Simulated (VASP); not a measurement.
PbSO, a slab with vacuum:

```
Pb O S
1.0
     3.60086    0.00000    0.00000
    -1.80043    3.11844    0.00000
     0.00000    0.00000   29.36589
Pb O S
1 1 1
Direct
  0.00000 0.00000 0.31370
  0.33333 0.66667 0.34595
  0.66667 0.33333 0.25979
```

Base run:

| Property | Result |
| --- | --- |
| Program | VASP 6.6.1 |
| Functional | r2SCAN |
| Potentials or basis | VASP PAW PBE potentials, release 64 (Pb_d, O, S) |
| Cutoff | 520 eV |
| k mesh | 12 × 12 × 1 |
| Occupations | gaussian, width 0.01 eV |
| Spin | no spin polarisation |

Its results: band gap on the k mesh 0.42 eV; largest force 0.065 eV/Å.

Q: The run is repeated on the same cell with these changes: functional from r2SCAN to PBE0; k mesh from 12 × 12 × 1 to 6 × 6 × 1. What comes out?

A: Band gap on the k mesh 1.60 eV; largest force 0.350 eV/Å.

Several settings changed at once.

Caveats: the PAW data sets were made with another functional, which shifts forces and pressure a little; spin-orbit coupling is left out, which moves the levels of the heavy elements.

A k mesh can miss the band edges.

Wall time of the runs with 3 atoms in the input: r2SCAN single point, 21 min on one MPI rank of AMD EPYC 7R43 (Zen 3); PBE0 single point, 69 min on one MPI rank of Intel Xeon 8259CL. Launch command: `mpirun -np 1 vasp_std > vasp.out`. Each time covers all that its run computed. The hosts were shared with other jobs.
